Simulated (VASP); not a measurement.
# Mg7Se (P4mm) in VASP: single point with PBE

Aim: the single point of Mg7Se with PBE.

All numbers are computed with VASP 6.6.1; they aren't measurements. Logs are shortened: lines on timing, memory, paths and dates and some standing lists are left out, and cuts for length are marked.

**1. The cell of the first run**

Symmetry: P4mm, No. 99, tetragonal system. Conventional cell: a = 6.333 Å, b = 6.333 Å, c = 4.706 Å, α = 90.00°, β = 90.00°, γ = 90.00°. Within 3.6 Å of Mg (site symmetry m) lie 1 Se at 2.72 Å and 10 Mg at 3.01 to 3.32 Å. Mg (site symmetry 2mm) has 10 Mg at 3.17 to 3.28 Å and 2 Se at 3.30 Å within 4.2 Å. Mg (site symmetry 4mm) has 12 Mg at 3.16 to 3.19 Å within 4.2 Å. Within 3.6 Å of Se (site symmetry 4mm) lie 8 Mg at 2.72 to 3.30 Å.

The cell was generated, and may not be a known phase.

**2. Single point, PBE**

Input file INCAR:

```
ALGO = Normal ; EDIFF = 1E-6
ENCUT = 600 ; GGA = PE
GGA_COMPAT = F ; ISIF = 2
ISMEAR = 0 ; LASPH = T
LCHARG = F ; LREAL = F
LWAVE = F ; NBANDS = 20
NELM = 120 ; PREC = Accurate
SIGMA = 0.1
```

Input file KPOINTS:

```
k-points
0
Gamma
  4 4 4
```

Input file POSCAR:

```
Mg7Se
1.0
    6.3327080894      0.0000000000      0.0000000000
    0.0000000000      6.3327080894      0.0000000000
    0.0000000000      0.0000000000      4.7058451969
Mg Se
7 1
Direct
    0.2623968073      0.2623968073      0.0829862808
    0.7376031927      0.7376031927      0.0829862808
    0.7376031927      0.2623968073      0.0829862808
    0.2623968073      0.7376031927      0.0829862808
    0.5000000000      0.0000000000      0.5920561849
    0.0000000000      0.5000000000      0.5920561849
    0.5000000000      0.5000000000      0.5873603628
    0.0000000000      0.0000000000      0.7911013941
```

Potentials or basis: VASP PAW PBE potentials, release 64 (Mg, Se).

Command:

```
cat potpaw_PBE.64/Mg/POTCAR potpaw_PBE.64/Se/POTCAR > POTCAR
mpirun -np 1 vasp_std > vasp.out
```

OUTCAR:

```text
EDIFF = 1E-6
   ENCUT = 600
   GGA = PE
   ISIF = 2
   ISMEAR = 0
   LASPH = T
   LREAL = F
   NELM = 120
   PREC = Accurate

 ion  position               nearest neighbor table
   1  0.262  0.262  0.083-   8 2.72   4 3.01   3 3.01   7 3.16   7 3.19   5 3.22   6 3.22   6 3.28
                             5 3.28   4 3.32   3 3.32
   2  0.738  0.738  0.083-   8 2.72   4 3.01   3 3.01   7 3.16   7 3.19   5 3.22   6 3.22   6 3.28
                             5 3.28   3 3.32   4 3.32
   3  0.738  0.262  0.083-   8 2.72   2 3.01   1 3.01   7 3.16   7 3.19   5 3.22   6 3.22   6 3.28
                             5 3.28   1 3.32   2 3.32
   4  0.262  0.738  0.083-   8 2.72   2 3.01   1 3.01   7 3.16   7 3.19   5 3.22   6 3.22   6 3.28
                             5 3.28   1 3.32   2 3.32
   5  0.500  0.000  0.592-   7 3.17   7 3.17   3 3.22   4 3.22   1 3.22   2 3.22   2 3.28   3 3.28
                             4 3.28   1 3.28
   6  0.000  0.500  0.592-   7 3.17   7 3.17   3 3.22   4 3.22   1 3.22   2 3.22   2 3.28   3 3.28
                             4 3.28   1 3.28
   7  0.500  0.500  0.587-   1 3.16   2 3.16   3 3.16   4 3.16   5 3.17   6 3.17   5 3.17   6 3.17
                             3 3.19   4 3.19   1 3.19   2 3.19
   8  0.000  0.000  0.791-   1 2.72   2 2.72   3 2.72   4 2.72

  LATTYP: Found a simple tetragonal cell.
 ALAT       =     6.3327080894
 C/A-ratio  =     0.7431015500

  Lattice vectors:

 A1 = (   6.3327080894,   0.0000000000,   0.0000000000)
 A2 = (   0.0000000000,   6.3327080894,   0.0000000000)
 A3 = (   0.0000000000,   0.0000000000,   4.7058451969)

Analysis of symmetry for initial positions (statically):
=====================================================================
 Subroutine PRICEL returns:
 Original cell was already a primitive cell.

 Routine SETGRP: Setting up the symmetry group for a
 simple tetragonal supercell.

 Subroutine GETGRP returns: Found  8 space group operations
 (whereof  8 operations were pure point group operations)
 out of a pool of 16 trial point group operations.

The static configuration has the point symmetry C_4v.

Analysis of symmetry for dynamics (positions and initial velocities):
=====================================================================
 Subroutine PRICEL returns:
 Original cell was already a primitive cell.

 Routine SETGRP: Setting up the symmetry group for a
 simple tetragonal supercell.

 Subroutine GETGRP returns: Found  8 space group operations
 (whereof  8 operations were pure point group operations)
 out of a pool of 16 trial point group operations.

[... 112 lines left out ...]
   ISYM   =      2    0-nonsym 1-usesym 2-fastsym
   POTIM  = 0.5000    time-step for ionic-motion
   TEBEG  =    0.0;   TEEND  =   0.0 temperature during run
   PSTRESS=    0.0 pullay stress
   NELECT =      20.0000    total number of electrons
   NUPDOWN=      -1.0000    fix difference up-down
   EMIN   =  10.00;   EMAX   =-10.00  energy-range for DOS
   EFERMI =   0.00;   METHOD = LEGACY
   ISMEAR =     0;   SIGMA  =   0.10  broadening in eV -4-tet -1-fermi 0-gaus
   EFERMI_NEDOS =   21; number of points for ismear=-14 and -15
   IALGO  =     38    algorithm
   IMIX   =      4    mixing-type and parameters
     AMIX     =   0.40;   BMIX     =  1.00
     AMIX_MAG =   1.60;   BMIX_MAG =  1.00
  volume/ion in A,a.u.               =      23.59       159.19
  Fermi-wavevector in a.u.,A,eV,Ry     =   0.774722  1.464013  8.166141  0.600194
  Thomas-Fermi vector in A             =   1.876838
   LORBIT       =      0    0 simple, 1 ext, 2 COOP (PROOUT), +10 PAW based schemes
   GGA     = PE    functional components
   LHFCALC =     F    Hartree Fock is set to
   AEXX    =    0.0000 exact exchange contribution
   IVDW    =     0    specifies the selected vdW correction
   LEPSILON=     F    determine dielectric tensor
   LRPA    =     F    only Hartree local field effects (RPA)
 non-spin polarized calculation
 Gauss-broadening in eV      SIGMA  =   0.10
  energy-cutoff  :      600.00
  volume of cell :      188.72
 maximum number of plane-waves:      6330
 NGX is ok and might be reduce to    54

 number of electron      20.0000000 magnetization

 Free energy of the ion-electron system (eV)
  ---------------------------------------------------
  ext. energy  EPLUGINS =         0.00000000
  ---------------------------------------------------
  free energy    TOTEN  =       -15.10451077 eV

  energy without entropy =      -15.09605690  energy(sigma->0) =      -15.10028383

 E-fermi :   2.8616     XC(G=0):  -8.5162

 val. band max:        2.7716480185   @ k =   0.2500   0.2500   0.2500
 cond. band min:       2.9212585963   @ k =   0.2500   0.2500   0.0000
 fundamental gap:      0.1496105778
 Fermi energy:         2.8615645897

 k-point     1 :       0.0000    0.0000    0.0000
  band No.  band energies     occupation
      1     -10.7230      2.00000
      2      -3.2644      2.00000
      3      -1.9566      2.00000
      4      -1.9566      2.00000
      5      -0.4052      2.00000
      6      -0.3473      2.00000
[... 403 lines left out ...]
     19       6.6884      0.00000
     20       6.9920      0.00000

------------------------ aborting loop because EDIFF is reached ----------------------------------------

  FORCE on cell =-STRESS in cart. coord.  units (eV):
  Direction    XX          YY          ZZ          XY          YZ          ZX
  --------------------------------------------------------------------------------------
  -------------------------------------------------------------------------------------
  Total        0.4665304      0.4665304     -1.2769905      0.0000000     -0.0000000      0.0000000
  in kB        3.9607186      3.9607186    -10.8413080      0.0000000     -0.0000000      0.0000000
  external PRESSURE =      -0.9732903 kB  Pullay stress =       0.0000000 kB

 VOLUME and BASIS-vectors are now :
 -----------------------------------------------------------------------------
  energy-cutoff  :      600.00
  volume of cell :      188.72
      direct lattice vectors                 reciprocal lattice vectors
     6.332708089  0.000000000  0.000000000     0.157910326  0.000000000  0.000000000
     0.000000000  6.332708089  0.000000000     0.000000000  0.157910326  0.000000000
     0.000000000  0.000000000  4.705845197     0.000000000  0.000000000  0.212501678

 POSITION                                       TOTAL-FORCE (eV/Angst)
 -----------------------------------------------------------------------------------
      1.66168      1.66168      0.39052        -0.025559     -0.025559      0.019244
      4.67103      4.67103      0.39052         0.025559      0.025559      0.019244
      4.67103      1.66168      0.39052         0.025559     -0.025559      0.019244
      1.66168      4.67103      0.39052        -0.025559      0.025559      0.019244
      3.16635      0.00000      2.78612         0.000000      0.000000     -0.063039
      0.00000      3.16635      2.78612         0.000000      0.000000     -0.063039
      3.16635      3.16635      2.76403         0.000000      0.000000      0.116802
      0.00000      0.00000      3.72280        -0.000000      0.000000     -0.067697
 -----------------------------------------------------------------------------------
    total drift:                                0.000000      0.000000     -0.000372

  FREE ENERGIE OF THE ION-ELECTRON SYSTEM (eV)
  ---------------------------------------------------
  free  energy   TOTEN  =       -15.1045107714 eV

  energy  without entropy=      -15.0960568973  energy(sigma->0) =      -15.10028383
```

stdout:

```text
POSCAR found type information on POSCAR MgSe
 POSCAR found :  2 types and       8 ions
 scaLAPACK will be used
 LDA part: xc-table for (Slater+PW92), standard interpolation
 POSCAR, INCAR and KPOINTS ok, starting setup
 FFT: planning ... GRIDC
 FFT: planning ... GRID_SOFT
 FFT: planning ... GRID
 WAVECAR not read
 entering main loop
```

Wall time 96 s (1 thread of Intel Xeon (Emerald Rapids), shared host); peak memory 0.36 GiB.

Results:

```yaml
Free_energy: -15.1045 eV
Pressure: -0.1 GPa
Largest_force: 0.117 eV/Å
Band_gap_on_the_k_mesh: zero (bands 10 and 11 overlap by 2.01 eV)
```

Forces in eV/Å, atoms in the order of the input:
```
Mg  -0.026 -0.026  0.019
Mg   0.026  0.026  0.019
Mg   0.026 -0.026  0.019
Mg  -0.026  0.026  0.019
Mg   0.000  0.000 -0.063
Mg   0.000  0.000 -0.063
Mg   0.000  0.000  0.117
Se   0.000  0.000 -0.068
```

The gap in the log of VASP goes by the Fermi energy; the results here count the filled bands.